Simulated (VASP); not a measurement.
# B2P3 (Cmmm) in VASP: a series of runs

Runs on B2P3. Level: PBE. Tasks: single point, relaxation of cell and atoms.

All numbers are computed with VASP 6.6.1; they aren't measurements. Logs are shortened: lines on timing, memory, paths and dates and some standing lists are left out, and cuts for length are marked.

### Step 1. The cell of the first run

Symmetry: Cmmm, No. 65, orthorhombic system. The conventional cell has a = 4.995 Å, b = 5.608 Å, c = 5.280 Å, α = 90.00°, β = 90.00°, γ = 90.00°. Within 1.9 Å of B (site symmetry mm2) lie 3 P at 1.40 to 1.64 Å. P (site symmetry m2m) has 2 B at 1.64 Å and 1 P at 2.14 Å within 2.2 Å. P (site symmetry mmm) has 2 B at 1.40 Å within 1.9 Å.

The cell was generated, and may not be a known phase.

### Step 2. Single point, PBE

Contents of INCAR:

```
SYSTEM = B2P3
PREC = Accurate
ENCUT = 520
EDIFF = 1E-7
ISMEAR = 0
SIGMA = 0.1
LREAL = .FALSE.
LASPH = .TRUE.
NELM = 100
ALGO = Normal
ISIF = 2
LWAVE = .FALSE.
LCHARG = .FALSE.
GGA = PE
NBANDS = 18
```

Contents of KPOINTS:

```
regular mesh
0
G
  6 6 4
  0 0 0
```

Contents of POSCAR:

```
B2P3
1.0
    2.4974610700     -2.8040304000      0.0000000000
    2.4974610700      2.8040304000      0.0000000000
    0.0000000000      0.0000000000      5.2797191700
B P
2 3
Direct
    0.0000000000      0.0000000000      0.2652413400
    0.0000000000      0.0000000000      0.7347586600
    0.1909945800      0.8090054200      0.5000000000
    0.8090054200      0.1909945800      0.5000000000
    0.0000000000      0.0000000000      0.0000000000
```

Potentials or basis: VASP PAW PBE potentials, release 64 (B, P).

Command:

```sh
$ cat potpaw_PBE.64/B/POTCAR potpaw_PBE.64/P/POTCAR > POTCAR
$ mpirun -np 1 vasp_std > vasp.out
```

OUTCAR:

```text
SYSTEM = B2P3
   PREC = Accurate
   ENCUT = 520
   EDIFF = 1E-7
   ISMEAR = 0
   LREAL = .FALSE.
   LASPH = .TRUE.
   NELM = 100
   ISIF = 2
   GGA = PE

 ion  position               nearest neighbor table
   1  0.000  0.000  0.265-   5 1.40   4 1.64   3 1.64
   2  0.000  0.000  0.735-   5 1.40   4 1.64   3 1.64
   3  0.191  0.809  0.500-   1 1.64   2 1.64   4 2.14   4 2.58   4 2.58   5 2.85   5 2.85
   4  0.809  0.191  0.500-   1 1.64   2 1.64   3 2.14   3 2.58   3 2.58   5 2.85   5 2.85
   5  0.000  0.000  0.000-   1 1.40   2 1.40   3 2.85   4 2.85   3 2.85   4 2.85

  LATTYP: Found a base centered orthorhombic cell.
 ALAT       =     4.9949221400
 B/A-ratio  =     1.1227523959
 C/A-ratio  =     1.0570173112

  Lattice vectors:

 A1 = (   2.4974610700,  -2.8040304000,   0.0000000000)
 A2 = (   2.4974610700,   2.8040304000,   0.0000000000)
 A3 = (   0.0000000000,   0.0000000000,   5.2797191700)

Analysis of symmetry for initial positions (statically):
=====================================================================
 Subroutine PRICEL returns:
 Original cell was already a primitive cell.

 Routine SETGRP: Setting up the symmetry group for a
 base centered orthorhombic supercell.

 Subroutine GETGRP returns: Found  8 space group operations
 (whereof  8 operations were pure point group operations)
 out of a pool of  8 trial point group operations.

The static configuration has the point symmetry D_2h.

Analysis of symmetry for dynamics (positions and initial velocities):
=====================================================================
 Subroutine PRICEL returns:
 Original cell was already a primitive cell.

 Routine SETGRP: Setting up the symmetry group for a
 base centered orthorhombic supercell.

 Subroutine GETGRP returns: Found  8 space group operations
 (whereof  8 operations were pure point group operations)
 out of a pool of  8 trial point group operations.

The dynamic configuration has the point symmetry D_2h.

 Subroutine INISYM returns: Found  8 space group operations
 (whereof  8 operations are pure point group operations),
 and found     1 'primitive' translations

----------------------------------------------------------------------------------------

                                     Primitive cell

  volume of cell :      73.9473

  direct lattice vectors                    reciprocal lattice vectors
     2.497461070 -2.804030400  0.000000000     0.200203321 -0.178314757  0.000000000
     2.497461070  2.804030400  0.000000000     0.200203321  0.178314757  0.000000000
     0.000000000  0.000000000  5.279719170     0.000000000  0.000000000  0.189404013

  length of vectors
     3.754983126  3.754983126  5.279719170     0.268099837  0.268099837  0.189404013

  position of ions in fractional coordinates (direct lattice)
     0.000000000  0.000000000  0.265241340
     0.000000000  0.000000000  0.734758660
     0.190994580  0.809005420  0.500000000
     0.809005420  0.190994580  0.500000000
     0.000000000  0.000000000  0.000000000

  ion indices of the primitive-cell ions
   primitive index   ion index
                 1           1
                 2           2
                 3           3
                 4           4
                 5           5

----------------------------------------------------------------------------------------

 KPOINTS: regular mesh

Automatic generation of k-mesh.
 Grid dimensions read from file:
 generate k-points for:    6    6    4

 Generating k-lattice:

  Cartesian coordinates                     Fractional coordinates (reciprocal lattice)
     0.033367220 -0.029719126  0.000000000     0.166666667 -0.000000000  0.000000000
     0.033367220  0.029719126  0.000000000    -0.000000000  0.166666667  0.000000000
     0.000000000  0.000000000  0.047351003     0.000000000  0.000000000  0.250000000

  Length of vectors
     0.044683306  0.044683306  0.047351003

  Shift w.r.t. Gamma in fractional coordinates (k-lattice)
     0.000000000  0.000000000  0.000000000

 Subroutine IBZKPT returns following result:
 ===========================================

 Found     39 irreducible k-points:

 Following reciprocal coordinates:
            Coordinates               Weight
  0.000000  0.000000  0.000000      1.000000
  0.166667  0.000000  0.000000      4.000000
  0.333333 -0.000000  0.000000      4.000000
  0.500000 -0.000000  0.000000      2.000000
  0.166667  0.166667  0.000000      2.000000
  0.333333  0.166667  0.000000      4.000000
[... 16 lines left out ...]
  0.333333  0.333333  0.250000      4.000000
  0.500000  0.333333  0.250000      8.000000
 [... further k-points ...]
   k-points           NKPTS =     39   k-points in BZ     NKDIM =     39   number of bands    NBANDS=     18
   number of dos      NEDOS =    301   number of ions     NIONS =      5
   total plane-waves  NPLWV =  31360
   dimension x,y,z NGX =    28 NGY =   28 NGZ =   40
   dimension x,y,z NGXF=    56 NGYF=   56 NGZF=   80
   ions per type =               2   3
   NGX,Y,Z   is equivalent  to a cutoff of  12.40, 12.40, 12.60 a.u.
   NGXF,Y,Z  is equivalent  to a cutoff of  24.79, 24.79, 25.19 a.u.
 SYSTEM =  B2P3
   PREC   = accura    normal or accurate (medium, high low for compatibility)
   ISTART =      0    job   : 0-new  1-cont  2-samecut
   ICHARG =      2    charge: 1-file 2-atom 10-const
   ISPIN  =      1    spin polarized calculation?
   LNONCOLLINEAR =      F non collinear calculations
   LSORBIT =      F    spin-orbit coupling
   LASPH  =      T    aspherical Exc in radial PAW
   ENCUT  =  520.0 eV  38.22 Ry    6.18 a.u.   6.98  6.98  9.82*2*pi/ulx,y,z
   NELM   =    100;   NELMIN=  2; NELMDL= -5     # of ELM steps
   EDIFF  = 0.1E-06   stopping-criterion for ELM
   LREAL  =      F    real-space projection
   EDIFFG = 0.1E-05   stopping-criterion for IOM
   NSW    =      0    number of steps for IOM
   IBRION =     -1    ionic relax: 0-MD 1-quasi-New 2-CG
   NFREE  =      0    steps in history (QN), initial steepest desc. (CG)
   ISIF   =      2    stress and relaxation
   ISYM   =      2    0-nonsym 1-usesym 2-fastsym
   POTIM  = 0.5000    time-step for ionic-motion
   TEBEG  =    0.0;   TEEND  =   0.0 temperature during run
   PSTRESS=    0.0 pullay stress
   NELECT =      21.0000    total number of electrons
   NUPDOWN=      -1.0000    fix difference up-down
   EMIN   =  10.00;   EMAX   =-10.00  energy-range for DOS
   EFERMI =   0.00;   METHOD = LEGACY
   ISMEAR =     0;   SIGMA  =   0.10  broadening in eV -4-tet -1-fermi 0-gaus
   EFERMI_NEDOS =   21; number of points for ismear=-14 and -15
   IALGO  =     38    algorithm
   IMIX   =      4    mixing-type and parameters
     AMIX     =   0.40;   BMIX     =  1.00
     AMIX_MAG =   1.60;   BMIX_MAG =  1.00
  volume/ion in A,a.u.               =      14.79        99.80
  Fermi-wavevector in a.u.,A,eV,Ry     =   1.076070  2.033477 15.754547  1.157927
  Thomas-Fermi vector in A             =   2.211944
   LORBIT       =      0    0 simple, 1 ext, 2 COOP (PROOUT), +10 PAW based schemes
   GGA     = PE    functional components
   LHFCALC =     F    Hartree Fock is set to
   AEXX    =    0.0000 exact exchange contribution
   IVDW    =     0    specifies the selected vdW correction
   LEPSILON=     F    determine dielectric tensor
   LRPA    =     F    only Hartree local field effects (RPA)
 non-spin polarized calculation
 Gauss-broadening in eV      SIGMA  =   0.10
  energy-cutoff  :      520.00
  volume of cell :       73.95
 maximum number of plane-waves:      2016
   NGX = 13   NGY = 13   NGZ = 19

 number of electron      21.0000000 magnetization

 Free energy of the ion-electron system (eV)
  ---------------------------------------------------
  ext. energy  EPLUGINS =         0.00000000
  ---------------------------------------------------
  free energy    TOTEN  =       -17.08463466 eV

  energy without entropy =      -17.08304047  energy(sigma->0) =      -17.08383757

 E-fermi :   5.6569     XC(G=0):  -9.4405

 val. band max:        5.6001917306   @ k =   0.1667   0.1667   0.2500
 cond. band min:       5.8025237662   @ k =   0.5000   0.5000   0.5000
 fundamental gap:      0.2023320356
 Fermi energy:         5.6568948114

 k-point     1 :       0.0000    0.0000    0.0000
  band No.  band energies     occupation
      1     -11.5961      2.00000
      2      -7.4786      2.00000
      3      -4.7392      2.00000
      4      -2.9832      2.00000
      5      -0.4580      2.00000
      6       0.7997      2.00000
[... 10 lines left out ...]
     17      12.1227      0.00000
     18      12.1896      0.00000

 k-point     2 :       0.1667    0.0000    0.0000
  band No.  band energies     occupation
      1     -11.4621      2.00000
      2      -7.4186      2.00000
      3      -4.6387      2.00000
      4      -3.7735      2.00000
      5      -0.4853      2.00000
      6       0.6812      2.00000
[... 10 lines left out ...]
     17      12.5395      0.00000
     18      12.5811      0.00000

 k-point     3 :       0.3333   -0.0000    0.0000
  band No.  band energies     occupation
      1     -11.1538      2.00000
      2      -7.2927      2.00000
      3      -5.0374      2.00000
      4      -4.4133      2.00000
      5      -0.2616      2.00000
      6       0.4681      2.00000
[... 10 lines left out ...]
     17      12.7024      0.00000
     18      12.9988      0.00000

 k-point     4 :       0.5000   -0.0000    0.0000
  band No.  band energies     occupation
      1     -10.9718      2.00000
      2      -7.2264      2.00000
      3      -5.5966      2.00000
      4      -4.2847      2.00000
      5      -0.0386      2.00000
      6       0.2027      2.00000
[... 10 lines left out ...]
     17      12.8567      0.00000
     18      12.9615      0.00000

 k-point     5 :       0.1667    0.1667    0.0000
  band No.  band energies     occupation
      1     -11.3153      2.00000
      2      -7.3555      2.00000
      3      -4.5295      2.00000
      4      -4.1576      2.00000
      5      -1.7216      2.00000
      6       0.8248      2.00000
[... 10 lines left out ...]
     17      12.4275      0.00000
     18      12.7345      0.00000

 k-point     6 :       0.3333    0.1667    0.0000
  band No.  band energies     occupation
      1     -11.0082      2.00000
      2      -7.2324      2.00000
      3      -5.1489      2.00000
      4      -4.3067      2.00000
      5      -1.8456      2.00000
      6       0.3723      2.00000
[... 10 lines left out ...]
     17      12.7318      0.00000
     18      13.1221      0.00000

 k-point     7 :       0.5000    0.1667    0.0000
  band No.  band energies     occupation
      1     -10.8459      2.00000
      2      -7.1727      2.00000
      3      -5.6332      2.00000
      4      -4.1928      2.00000
      5      -1.4773      2.00000
      6       0.1247      2.00000
[... 10 lines left out ...]
     17      12.5783      0.00000
     18      12.7346      0.00000

 k-point     8 :      -0.3333    0.1667    0.0000
  band No.  band energies     occupation
      1     -11.0426      2.00000
      2      -7.2421      2.00000
      3      -5.1295      2.00000
      4      -4.3309      2.00000
      5      -1.1717      2.00000
      6       0.3480      2.00000
[... 10 lines left out ...]
     17      12.5295      0.00000
     18      12.9453      0.00000
[... 229 lines left out ...]
     17      12.2533      0.00000
     18      13.2719      0.00000

 k-point    20 :       0.5000    0.1667    0.2500
  band No.  band energies     occupation
      1     -10.7706      2.00000
      2      -7.6026      2.00000
      3      -5.5570      2.00000
      4      -3.3177      2.00000
      5      -1.3422      2.00000
      6      -0.7034      2.00000
[... 10 lines left out ...]
     17      12.5736      0.00000
     18      13.8373      0.00000

 k-point    21 :      -0.3333    0.1667    0.2500
  band No.  band energies     occupation
      1     -10.9673      2.00000
      2      -7.6905      2.00000
      3      -5.0555      2.00000
      4      -3.4252      2.00000
      5      -1.0126      2.00000
      6      -0.4399      2.00000
[... 10 lines left out ...]
     17      12.7541      0.00000
     18      13.3983      0.00000

 k-point    22 :      -0.1667    0.1667    0.2500
  band No.  band energies     occupation
      1     -11.2686      2.00000
      2      -7.8419      2.00000
      3      -4.1291      2.00000
      4      -3.5873      2.00000
      5      -0.5579      2.00000
      6      -0.0431      2.00000
[... 10 lines left out ...]
     17      12.0459      0.00000
     18      12.9218      0.00000

 k-point    23 :       0.3333    0.3333    0.2500
  band No.  band energies     occupation
      1     -10.6347      2.00000
      2      -7.5337      2.00000
      3      -5.4971      2.00000
      4      -3.2437      2.00000
      5      -2.3767      2.00000
      6      -0.6819      2.00000
[... 10 lines left out ...]
     17      12.5576      0.00000
     18      13.2358      0.00000

 k-point    24 :       0.5000    0.3333    0.2500
  band No.  band energies     occupation
      1     -10.4816      2.00000
      2      -7.4645      2.00000
      3      -5.8012      2.00000
      4      -3.1530      2.00000
      5      -2.1683      2.00000
      6      -0.8762      2.00000
[... 10 lines left out ...]
     17      12.6901      0.00000
     18      13.0921      0.00000

 [... further k-points ...]

------------------------ aborting loop because EDIFF is reached ----------------------------------------

  FORCE on cell =-STRESS in cart. coord.  units (eV):
  Direction    XX          YY          ZZ          XY          YZ          ZX
  --------------------------------------------------------------------------------------
  -------------------------------------------------------------------------------------
  Total        0.5673523     21.1713895     89.0194853      0.0000000      0.0000000      0.0000000
  in kB       12.2925263    458.7094442   1928.7387148      0.0000000      0.0000000      0.0000000
  external PRESSURE =     799.9135618 kB  Pullay stress =       0.0000000 kB

 VOLUME and BASIS-vectors are now :
 -----------------------------------------------------------------------------
  energy-cutoff  :      520.00
  volume of cell :       73.95
      direct lattice vectors                 reciprocal lattice vectors
     2.497461070 -2.804030400  0.000000000     0.200203321 -0.178314757  0.000000000
     2.497461070  2.804030400  0.000000000     0.200203321  0.178314757  0.000000000
     0.000000000  0.000000000  5.279719170     0.000000000  0.000000000  0.189404013

 POSITION                                       TOTAL-FORCE (eV/Angst)
 -----------------------------------------------------------------------------------
      0.00000      0.00000      1.40040         0.000000      0.000000      9.932270
      0.00000      0.00000      3.87932        -0.000000      0.000000     -9.932270
      2.49746      1.73292      2.63986        -0.000000     -9.453060      0.000000
      2.49746     -1.73292      2.63986        -0.000000      9.453060      0.000000
      0.00000      0.00000      0.00000        -0.000000      0.000000      0.000000
 -----------------------------------------------------------------------------------
    total drift:                                0.000000     -0.000000     -0.000000

  FREE ENERGIE OF THE ION-ELECTRON SYSTEM (eV)
  ---------------------------------------------------
  free  energy   TOTEN  =       -17.0846346615 eV

  energy  without entropy=      -17.0830404695  energy(sigma->0) =      -17.08383757
```

Wall time 41 s (1 thread of Intel Xeon Platinum 8375C at 2.90GHz (Ice Lake), shared host); peak memory 0.19 GiB.

What came out:

- Free energy: -17.0846 eV
- Pressure: 80.0 GPa
- Largest force: 9.932 eV/Å
- Band gap on the k mesh: zero (an odd number of electrons rules out a gap without spin polarisation)

Forces on the atoms (eV/Å):
```
B    0.000  0.000  9.932
B    0.000  0.000 -9.932
P    0.000 -9.453  0.000
P    0.000  9.453  0.000
P    0.000  0.000  0.000
```

Stress tensor (GPa, compression positive):
```
  1.23   0.00   0.00
  0.00  45.87   0.00
  0.00   0.00 192.87
```

Caveat: the stress differs along the axes, from 1 to 193 GPa; an odd number of electrons without spin polarisation forces a metal; a magnetic or distorted state may lie lower.

### Step 3. Single point, PBE

This run uses another cell than the first one, of 17.77 Å³/atom.

Contents of INCAR:

```
  ALGO = Normal
  EDIFF = 1E-6
  ENCUT = 520
  GGA = PE
  ISIF = 2
  ISMEAR = 0
  LASPH = True
  LCHARG = False
  LREAL = False
  LWAVE = False
  NBANDS = 18
  NELM = 100
  PREC = Accurate
  SIGMA = 0.1
```

Contents of KPOINTS:

```
k-points
0
Gamma
  6 6 4
```

Contents of POSCAR:

```
B2P3
1.0
    2.5193068283     -2.8193822689      0.0000000000
    2.5193068283      2.8193822689      0.0000000000
    0.0000000000      0.0000000000      6.2536397373
B P
2 3
Direct
    0.0000000000      0.0000000000      0.2833906540
    0.0000000000      0.0000000000      0.7166093460
    0.2448393979      0.7551606021      0.5000000000
    0.7551606021      0.2448393979      0.5000000000
    0.0000000000      0.0000000000      0.0000000000
```

Potentials or basis: VASP PAW PBE potentials, release 64 (B, P).

Command:

```sh
$ cat potpaw_PBE.64/B/POTCAR potpaw_PBE.64/P/POTCAR > POTCAR
$ mpirun -np 1 vasp_std > vasp.out
```

It took 43 s on 1 thread of Intel Xeon Platinum 8375C at 2.90GHz (Ice Lake), shared host; peak memory 0.2 GiB.

Results (log left out):

- Free energy: -26.4937 eV
- Pressure: -0.1 GPa
- Largest force: 0.018 eV/Å
- Band gap on the k mesh: zero (an odd number of electrons rules out a gap without spin polarisation)

Forces in eV/Å, atoms in the order of the input:
```
B    0.000  0.000 -0.011
B    0.000  0.000  0.011
P    0.000  0.018  0.000
P    0.000 -0.018  0.000
P    0.000  0.000  0.000
```

Levels at points of the mesh, in eV from the Fermi level:
```
           k point  band 6  band 7  band 8  band 9  band 10  band 11  band 12  band 13  band 14  band 15
(0.00, 0.00, 0.00)   -4.28   -3.91   -2.65   -2.06    -0.53     1.30     1.50     1.52     2.21     3.77
(0.50, 0.00, 0.00)   -3.91   -3.53   -3.42   -2.93    -0.89     0.40     0.53     0.59     2.87     4.73
(0.50, 0.50, 0.00)   -6.54   -4.71   -2.98   -2.54    -1.97    -0.75     2.22     2.46     3.42     5.00
(0.00, 0.00, 0.50)   -5.02   -4.28   -3.19   -1.31    -1.04     0.75     1.36     2.46     4.66     4.72
(0.50, 0.00, 0.50)   -5.09   -3.86   -3.29   -1.90    -1.10    -0.14     0.41     1.68     3.74     3.83
(0.50, 0.50, 0.50)   -6.09   -5.28   -4.68   -3.00    -0.64     0.81     1.67     2.37     2.43     4.88
```

Caveat: an odd number of electrons without spin polarisation forces a metal; a magnetic or distorted state may lie lower.

[end of part 1 of 2]

The gap in the log of VASP goes by the Fermi energy; the results here count the filled bands.